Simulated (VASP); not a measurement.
# SnSe2 (P-3m1) in VASP: notebook

The runs below take SnSe2 through single point, with PBE+D3(BJ).

All numbers are computed with VASP 6.6.1; they aren't measurements. Logs are shortened: lines on timing, memory, paths and dates and some standing lists are left out, and cuts for length are marked.

**1. The cell of the first run**

It takes space group P-3m1 (No. 164, trigonal). The conventional cell has a = 3.839 Å, b = 3.839 Å, c = 11.723 Å, α = 90.00°, β = 90.00°, γ = 120.00°. Sn (site symmetry 3m) has 6 Se at 2.73 Å within 3.6 Å. Within 3.6 Å of Se (site symmetry 3m) lie 3 Sn at 2.73 Å and 3 Se at 3.36 Å. Se (site symmetry 3m) has 3 Sn at 2.73 Å and 3 Se at 3.59 Å within 3.6 Å.

**2. Single point, PBE+D3(BJ) (the distance across one plane changed)**

The input, INCAR:

```
SYSTEM = SnSe2
PREC     = Accurate       ! precision mode
ENCUT    = 520            ! plane-wave cutoff, eV
EDIFF    = 1E-6           ! SCF threshold, eV
ISMEAR   = 0              ! smearing method
SIGMA    = 0.03           ! smearing width, eV
LREAL    = .FALSE.        ! projectors in reciprocal space
LASPH    = .TRUE.         ! aspherical terms in the spheres
NELM     = 60             ! most SCF steps
ALGO     = Normal         ! electronic algorithm
ISIF     = 2              ! what is computed and relaxed
LWAVE    = .FALSE.        ! write WAVECAR
LCHARG   = .FALSE.        ! write CHGCAR
GGA      = PE             ! functional
IVDW     = 12             ! dispersion correction
NBANDS   = 35             ! bands
```

The input, KPOINTS:

```
Automatic mesh
0
G
  10 10 3
  0 0 0
```

The input, POSCAR:

```
SnSe2
1.0
   -3.8390485956      0.0000000000      0.0000000000
   -1.9195242978     -3.3247136102      0.0000000000
    0.0000000000      0.0000000000     11.7232622210
Sn Se
2 4
Direct
    0.0000000000      0.0000000000      0.7691926100
    0.0000000000      0.0000000000      0.2563975367
    0.3333333333      0.3333333333      0.9051617601
    0.3333333333      0.3333333333      0.3923666867
    0.6666666667      0.6666666667      0.1204283866
    0.6666666667      0.6666666667      0.6332234600
```

Potentials or basis: VASP PAW PBE potentials, release 64 (Sn_d, Se).

The run is started by

```bash
> cat potpaw_PBE.64/Sn_d/POTCAR potpaw_PBE.64/Se/POTCAR > POTCAR
> mpirun -np 1 vasp_std > vasp.out
```

OUTCAR:

```text
SYSTEM = SnSe2
   PREC = Accurate
   ENCUT = 520
   EDIFF = 1E-6
   ISMEAR = 0
   LREAL = .FALSE.
   LASPH = .TRUE.
   NELM = 60
   ISIF = 2
   GGA = PE
   IVDW = 12
 IVDW          = 12

 ion  position               nearest neighbor table
   1  0.000  0.000  0.769-   6 2.73   6 2.73   6 2.73   3 2.73   3 2.73   3 2.73
   2  0.000  0.000  0.256-   4 2.73   4 2.73   4 2.73   5 2.73   5 2.73   5 2.73
   3  0.333  0.333  0.905-   1 2.73   1 2.73   1 2.73
   4  0.333  0.333  0.392-   2 2.73   2 2.73   2 2.73
   5  0.667  0.667  0.120-   2 2.73   2 2.73   2 2.73
   6  0.667  0.667  0.633-   1 2.73   1 2.73   1 2.73

  LATTYP: Found a hexagonal cell.
 ALAT       =     3.8390485956
 C/A-ratio  =     3.0536894569

  Lattice vectors:

 A1 = (   1.9195242978,   3.3247136102,   0.0000000000)
 A2 = (  -3.8390485956,   0.0000000000,   0.0000000000)
 A3 = (   0.0000000000,   0.0000000000,  11.7232622210)

Analysis of symmetry for initial positions (statically):
=====================================================================
 Subroutine PRICEL returns:
 Original cell was already a primitive cell.

 Routine SETGRP: Setting up the symmetry group for a
 hexagonal supercell.

 Subroutine GETGRP returns: Found 12 space group operations
 (whereof  6 operations were pure point group operations)
 out of a pool of 24 trial point group operations.

The static configuration has the point symmetry C_3v.
 The point group associated with its full space group is D_3d.

Analysis of symmetry for dynamics (positions and initial velocities):
=====================================================================
 Subroutine PRICEL returns:
 Original cell was already a primitive cell.

 Routine SETGRP: Setting up the symmetry group for a
 hexagonal supercell.

 Subroutine GETGRP returns: Found 12 space group operations
 (whereof  6 operations were pure point group operations)
 out of a pool of 24 trial point group operations.

The dynamic configuration has the point symmetry C_3v.
 The point group associated with its full space group is D_3d.

 Subroutine INISYM returns: Found 12 space group operations
 (whereof  6 operations are pure point group operations),
 and found     1 'primitive' translations

----------------------------------------------------------------------------------------

                                     Primitive cell

  volume of cell :     149.6326

  direct lattice vectors                    reciprocal lattice vectors
    -3.839048596  0.000000000  0.000000000    -0.260481204  0.150388893  0.000000000
    -1.919524298 -3.324713610  0.000000000     0.000000000 -0.300777786  0.000000000
     0.000000000  0.000000000 11.723262221     0.000000000  0.000000000  0.085300489

  length of vectors
     3.839048596  3.839048596 11.723262221     0.300777786  0.300777786  0.085300489

  position of ions in fractional coordinates (direct lattice)
     0.000000000  0.000000000  0.769192610
     0.000000000  0.000000000  0.256397537
     0.333333333  0.333333333  0.905161760
     0.333333333  0.333333333  0.392366687
     0.666666667  0.666666667  0.120428387
     0.666666667  0.666666667  0.633223460

  ion indices of the primitive-cell ions
   primitive index   ion index
                 1           1
                 2           2
                 3           3
                 4           4
                 5           5
                 6           6

----------------------------------------------------------------------------------------

 KPOINTS: Automatic mesh

Automatic generation of k-mesh.
 Grid dimensions read from file:
 generate k-points for:   10   10    3

 Generating k-lattice:

  Cartesian coordinates                     Fractional coordinates (reciprocal lattice)
    -0.026048120  0.015038889  0.000000000     0.100000000  0.000000000  0.000000000
     0.000000000 -0.030077779  0.000000000     0.000000000  0.100000000  0.000000000
     0.000000000  0.000000000  0.028433496     0.000000000  0.000000000  0.333333333

  Length of vectors
     0.030077779  0.030077779  0.028433496

  Shift w.r.t. Gamma in fractional coordinates (k-lattice)
     0.000000000  0.000000000  0.000000000

 Subroutine IBZKPT returns following result:
 ===========================================

 Found     36 irreducible k-points:

 Following reciprocal coordinates:
            Coordinates               Weight
  0.000000  0.000000  0.000000      1.000000
  0.100000  0.000000  0.000000      6.000000
  0.200000  0.000000  0.000000      6.000000
  0.300000  0.000000  0.000000      6.000000
  0.400000  0.000000  0.000000      6.000000
  0.500000  0.000000  0.000000      3.000000
[... 16 lines left out ...]
  0.400000  0.400000  0.333333      6.000000
  0.500000  0.000000  0.333333      6.000000
 [... further k-points ...]
   k-points           NKPTS =     36   k-points in BZ     NKDIM =     36   number of bands    NBANDS=     35
   number of dos      NEDOS =    301   number of ions     NIONS =      6
   total plane-waves  NPLWV =  81000
   dimension x,y,z NGX =    30 NGY =   30 NGZ =   90
   dimension x,y,z NGXF=    60 NGYF=   60 NGZF=  180
   ions per type =               2   4
   NGX,Y,Z   is equivalent  to a cutoff of  12.99, 12.99, 12.76 a.u.
   NGXF,Y,Z  is equivalent  to a cutoff of  25.98, 25.98, 25.53 a.u.
 SYSTEM =  SnSe2
   PREC   = accura    normal or accurate (medium, high low for compatibility)
   ISTART =      0    job   : 0-new  1-cont  2-samecut
   ICHARG =      2    charge: 1-file 2-atom 10-const
   ISPIN  =      1    spin polarized calculation?
   LNONCOLLINEAR =      F non collinear calculations
   LSORBIT =      F    spin-orbit coupling
   LASPH  =      T    aspherical Exc in radial PAW
   ENCUT  =  520.0 eV  38.22 Ry    6.18 a.u.   7.14  7.14 21.80*2*pi/ulx,y,z
   NELM   =     60;   NELMIN=  2; NELMDL= -5     # of ELM steps
   EDIFF  = 0.1E-05   stopping-criterion for ELM
   LREAL  =      F    real-space projection
   EDIFFG = 0.1E-04   stopping-criterion for IOM
   NSW    =      0    number of steps for IOM
   IBRION =     -1    ionic relax: 0-MD 1-quasi-New 2-CG
   NFREE  =      0    steps in history (QN), initial steepest desc. (CG)
   ISIF   =      2    stress and relaxation
   ISYM   =      2    0-nonsym 1-usesym 2-fastsym
   POTIM  = 0.5000    time-step for ionic-motion
   TEBEG  =    0.0;   TEEND  =   0.0 temperature during run
   PSTRESS=    0.0 pullay stress
   NELECT =      52.0000    total number of electrons
   NUPDOWN=      -1.0000    fix difference up-down
   EMIN   =  10.00;   EMAX   =-10.00  energy-range for DOS
   EFERMI =   0.00;   METHOD = LEGACY
   ISMEAR =     0;   SIGMA  =   0.03  broadening in eV -4-tet -1-fermi 0-gaus
   EFERMI_NEDOS =   21; number of points for ismear=-14 and -15
   IALGO  =     38    algorithm
   IMIX   =      4    mixing-type and parameters
     AMIX     =   0.40;   BMIX     =  1.00
     AMIX_MAG =   1.60;   BMIX_MAG =  1.00
  volume/ion in A,a.u.               =      24.94       168.30
  Fermi-wavevector in a.u.,A,eV,Ry     =   1.150978  2.175034 18.024335  1.324751
  Thomas-Fermi vector in A             =   2.287639
   LORBIT       =      0    0 simple, 1 ext, 2 COOP (PROOUT), +10 PAW based schemes
   GGA     = PE    functional components
   LHFCALC =     F    Hartree Fock is set to
   AEXX    =    0.0000 exact exchange contribution
   IVDW    =    12    specifies the selected vdW correction
   LEPSILON=     F    determine dielectric tensor
   LRPA    =     F    only Hartree local field effects (RPA)
 non-spin polarized calculation
 Gauss-broadening in eV      SIGMA  =   0.03
  energy-cutoff  :      520.00
  volume of cell :      149.63
 maximum number of plane-waves:      4055
 NGX is ok and might be reduce to    30

 number of electron      51.9999995 magnetization

 Free energy of the ion-electron system (eV)
  ---------------------------------------------------
  ext. energy  EPLUGINS =         0.00000000
  ---------------------------------------------------
  free energy    TOTEN  =       -23.52907797 eV

  energy without entropy =      -23.52907796  energy(sigma->0) =      -23.52907796

 E-fermi :   4.9541     XC(G=0):  -9.7047

 val. band max:        4.8481594162   @ k =   0.2000   0.1000   0.0000
 cond. band min:       5.0597864243   @ k =   0.4000   0.0000   0.3333
 fundamental gap:      0.2116270081
 Fermi energy:         4.9540851651

 k-point     1 :       0.0000    0.0000    0.0000
  band No.  band energies     occupation
      1     -16.6919      2.00000
      2     -16.6919      2.00000
      3     -16.6918      2.00000
      4     -16.6918      2.00000
      5     -16.6586      2.00000
      6     -16.6583      2.00000
[... 27 lines left out ...]
     34       9.2205      0.00000
     35      11.8409      0.00000

 k-point     2 :       0.1000    0.0000    0.0000
  band No.  band energies     occupation
      1     -16.6957      2.00000
      2     -16.6956      2.00000
      3     -16.6884      2.00000
      4     -16.6884      2.00000
      5     -16.6561      2.00000
      6     -16.6559      2.00000
[... 27 lines left out ...]
     34       9.3541      0.00000
     35      11.8564      0.00000

 k-point     3 :       0.2000    0.0000    0.0000
  band No.  band energies     occupation
      1     -16.7069      2.00000
      2     -16.7067      2.00000
      3     -16.6806      2.00000
      4     -16.6805      2.00000
      5     -16.6562      2.00000
      6     -16.6562      2.00000
[... 27 lines left out ...]
     34      10.2199      0.00000
     35      11.1666      0.00000
[... 723 lines left out ...]
 k-point    23 :       0.4000    0.4000    0.3333
  band No.  band energies     occupation
      1     -16.7351      2.00000
      2     -16.7349      2.00000
      3     -16.6721      2.00000
      4     -16.6721      2.00000
      5     -16.6668      2.00000
      6     -16.6668      2.00000
[... 27 lines left out ...]
     34      10.2737      0.00000
     35      10.5511      0.00000

 k-point    24 :       0.5000    0.0000    0.3333
  band No.  band energies     occupation
      1     -16.7401      2.00000
      2     -16.7399      2.00000
      3     -16.6718      2.00000
      4     -16.6717      2.00000
      5     -16.6685      2.00000
      6     -16.6684      2.00000
[... 27 lines left out ...]
     34      10.4131      0.00000
     35      10.5298      0.00000

 [... further k-points ...]

------------------------ aborting loop because EDIFF is reached ----------------------------------------

 Edisp (eV)   -2.24520

 E8    (eV) :    -0.9831

  FORCE on cell =-STRESS in cart. coord.  units (eV):
  Direction    XX          YY          ZZ          XY          YZ          ZX
  --------------------------------------------------------------------------------------
  -------------------------------------------------------------------------------------
  Total       0.55744     0.55744     0.68037     0.00000     0.00000     0.00000
  in kB       5.96876     5.96876     7.28497     0.00000     0.00000     0.00000
  external pressure =        6.41 kB  Pullay stress =        0.00 kB

 VOLUME and BASIS-vectors are now :
 -----------------------------------------------------------------------------
  energy-cutoff  :      520.00
  volume of cell :      149.63
      direct lattice vectors                 reciprocal lattice vectors
    -3.839048596  0.000000000  0.000000000    -0.260481204  0.150388893  0.000000000
    -1.919524298 -3.324713610  0.000000000     0.000000000 -0.300777786  0.000000000
     0.000000000  0.000000000 11.723262221     0.000000000  0.000000000  0.085300489

 POSITION                                       TOTAL-FORCE (eV/Angst)
 -----------------------------------------------------------------------------------
      0.00000      0.00000      9.01745        -0.000000     -0.000000     -0.058150
      0.00000      0.00000      3.00582         0.000000      0.000000      0.058150
     -1.91952     -1.10824     10.61145        -0.000000     -0.000000     -0.091138
     -1.91952     -1.10824      4.59982         0.000000      0.000000     -0.004501
     -3.83905     -2.21648      1.41181         0.000000     -0.000000      0.091138
     -3.83905     -2.21648      7.42344        -0.000000     -0.000000      0.004501
 -----------------------------------------------------------------------------------
    total drift:                                0.000000      0.000000     -0.000051

  FREE ENERGIE OF THE ION-ELECTRON SYSTEM (eV)
  ---------------------------------------------------
  free  energy   TOTEN  =       -25.7742805659 eV

  energy  without entropy=      -25.7742805631  energy(sigma->0) =      -25.77428056
```

Run time: 2.2 min. Hardware: 1 thread of Intel Xeon 6975P-C (Granite Rapids), shared host; peak memory 0.36 GiB.

What came out:

| Item | Value |
| --- | --- |
| Free energy | -25.7743 eV |
| Pressure | 0.6 GPa |
| Largest force | 0.091 eV/Å |
| Band gap on the k mesh | 0.21 eV (least direct gap 0.68 eV) |
| Dispersion energy per atom | -0.374 eV |

Forces on the atoms (eV/Å):
```
Sn   0.000  0.000 -0.058
Sn   0.000  0.000  0.058
Se   0.000  0.000 -0.091
Se   0.000  0.000 -0.005
Se   0.000  0.000  0.091
Se   0.000  0.000  0.005
```

Levels at points of the mesh, in eV from the valence-band top:
```
           k point  band 24  band 25  band 26  band 27  band 28  band 29
(0.00, 0.00, 0.00)    -0.43    -0.43    -0.14     0.53     2.35     2.61
(0.50, 0.00, 0.00)    -1.32    -1.27    -0.47     0.58     1.09     3.34
```

Caveat: the cell differs from its parent crystal (the distance across one plane changed); semilocal functionals underestimate gaps, and a narrow one can read as zero; spin-orbit coupling is left out, which moves the levels of the heavy elements.

**3. Single point, PBE+D3(BJ) (the distance across one plane changed)**

The input, INCAR:

```
SYSTEM = SnSe2
PREC = Accurate ; ENCUT = 520
EDIFF = 1E-6 ; ISMEAR = 0
SIGMA = 0.03 ; LREAL = .FALSE.
LASPH = .TRUE. ; NELM = 80
ALGO = Normal ; ISIF = 2
LWAVE = .FALSE. ; LCHARG = .FALSE.
GGA = PE ; IVDW = 12
NBANDS = 35
```

The input, KPOINTS:

```
regular mesh
0
G
  10 10 3
  0 0 0
```

The input, POSCAR:

```
SnSe2
1.0
   -3.8390485956      0.0000000000      0.0000000000
   -1.9195242978     -3.3247136102      0.0000000000
    0.0000000000      0.0000000000     11.8732622210
Sn Se
2 4
Direct
    0.0000000000      0.0000000000      0.7594750708
    0.0000000000      0.0000000000      0.2531583569
    0.3333333333      0.3333333333      0.8937264644
    0.3333333333      0.3333333333      0.3874097505
    0.6666666667      0.6666666667      0.1189069633
    0.6666666667      0.6666666667      0.6252236772
```

Potentials or basis: VASP PAW PBE potentials, release 64 (Sn_d, Se).

The run is started by

```bash
> cat potpaw_PBE.64/Sn_d/POTCAR potpaw_PBE.64/Se/POTCAR > POTCAR
> mpirun -np 1 vasp_std > vasp.out
```

OUTCAR:

```text
SYSTEM = SnSe2
   PREC = Accurate
   ENCUT = 520
   EDIFF = 1E-6
   ISMEAR = 0
   LREAL = .FALSE.
   LASPH = .TRUE.
   NELM = 80
   ISIF = 2
   GGA = PE
   IVDW = 12
 IVDW          = 12

 ion  position               nearest neighbor table
   1  0.000  0.000  0.759-   3 2.73   6 2.73   3 2.73   6 2.73   3 2.73   6 2.73
   2  0.000  0.000  0.253-   4 2.73   5 2.73   4 2.73   5 2.73   4 2.73   5 2.73
   3  0.333  0.333  0.894-   1 2.73   1 2.73   1 2.73
   4  0.333  0.333  0.387-   2 2.73   2 2.73   2 2.73
   5  0.667  0.667  0.119-   2 2.73   2 2.73   2 2.73
   6  0.667  0.667  0.625-   1 2.73   1 2.73   1 2.73

  LATTYP: Found a hexagonal cell.
 ALAT       =     3.8390485956
 C/A-ratio  =     3.0927616375

  Lattice vectors:

 A1 = (   1.9195242978,   3.3247136102,   0.0000000000)
 A2 = (  -3.8390485956,   0.0000000000,   0.0000000000)
 A3 = (   0.0000000000,   0.0000000000,  11.8732622210)

Analysis of symmetry for initial positions (statically):
=====================================================================
[... 186 lines left out ...]
 cond. band min:       4.9269098534   @ k =   0.4000   0.0000   0.3333
 fundamental gap:      0.2990357232
 Fermi energy:         4.7676896700

 k-point     1 :       0.0000    0.0000    0.0000
  band No.  band energies     occupation
      1     -16.8368      2.00000
      2     -16.8368      2.00000
      3     -16.8368      2.00000
      4     -16.8368      2.00000
      5     -16.8031      2.00000
      6     -16.8028      2.00000
[... 901 lines left out ...]
     34      10.2453      0.00000
     35      10.3512      0.00000

 [... further k-points ...]

------------------------ aborting loop because EDIFF is reached ----------------------------------------

 Edisp (eV)   -2.21362

 E8    (eV) :    -0.9691

  FORCE on cell =-STRESS in cart. coord.  units (eV):
  Direction    XX          YY          ZZ          XY          YZ          ZX
  --------------------------------------------------------------------------------------
  -------------------------------------------------------------------------------------
  Total       0.26925     0.26925     0.32999    -0.00000     0.00000     0.00000
  in kB       2.84660     2.84660     3.48872    -0.00000     0.00000     0.00000
  external pressure =        3.06 kB  Pullay stress =        0.00 kB

 VOLUME and BASIS-vectors are now :
 -----------------------------------------------------------------------------
  energy-cutoff  :      520.00
  volume of cell :      151.55
      direct lattice vectors                 reciprocal lattice vectors
    -3.839048596  0.000000000  0.000000000    -0.260481204  0.150388893  0.000000000
    -1.919524298 -3.324713610  0.000000000     0.000000000 -0.300777786  0.000000000
     0.000000000  0.000000000 11.873262221     0.000000000  0.000000000  0.084222851

 POSITION                                       TOTAL-FORCE (eV/Angst)
 -----------------------------------------------------------------------------------
      0.00000      0.00000      9.01745         0.000000      0.000000     -0.023484
      0.00000      0.00000      3.00582        -0.000000     -0.000000      0.023484
     -1.91952     -1.10824     10.61145        -0.000000     -0.000000     -0.033034
     -1.91952     -1.10824      4.59982        -0.000000      0.000000      0.005248
     -3.83905     -2.21648      1.41181         0.000000      0.000000      0.033034
     -3.83905     -2.21648      7.42344        -0.000000     -0.000000     -0.005248
 -----------------------------------------------------------------------------------
    total drift:                               -0.000000     -0.000000      0.000178

  FREE ENERGIE OF THE ION-ELECTRON SYSTEM (eV)
  ---------------------------------------------------
  free  energy   TOTEN  =       -25.7911773618 eV

  energy  without entropy=      -25.7911773618  energy(sigma->0) =      -25.79117736
```

Wall time 2.2 min (1 thread of Intel Xeon 6975P-C (Granite Rapids), shared host); peak memory 0.36 GiB.

Results:

- Free energy: -25.7912 eV
- Pressure: 0.3 GPa
- Largest force: 0.033 eV/Å
- Band gap on the k mesh: 0.30 eV
- Dispersion energy per atom: -0.369 eV

Forces in eV/Å, atoms in the order of the input:
```
Sn   0.000  0.000 -0.023
Sn   0.000  0.000  0.023
Se   0.000  0.000 -0.033
Se   0.000  0.000  0.005
Se   0.000  0.000  0.033
Se   0.000  0.000 -0.005
```

Caveat: the cell differs from its parent crystal (the distance across one plane changed); semilocal functionals underestimate gaps, and a narrow one can read as zero; spin-orbit coupling is left out, which moves the levels of the heavy elements. A k mesh can miss the band edges.
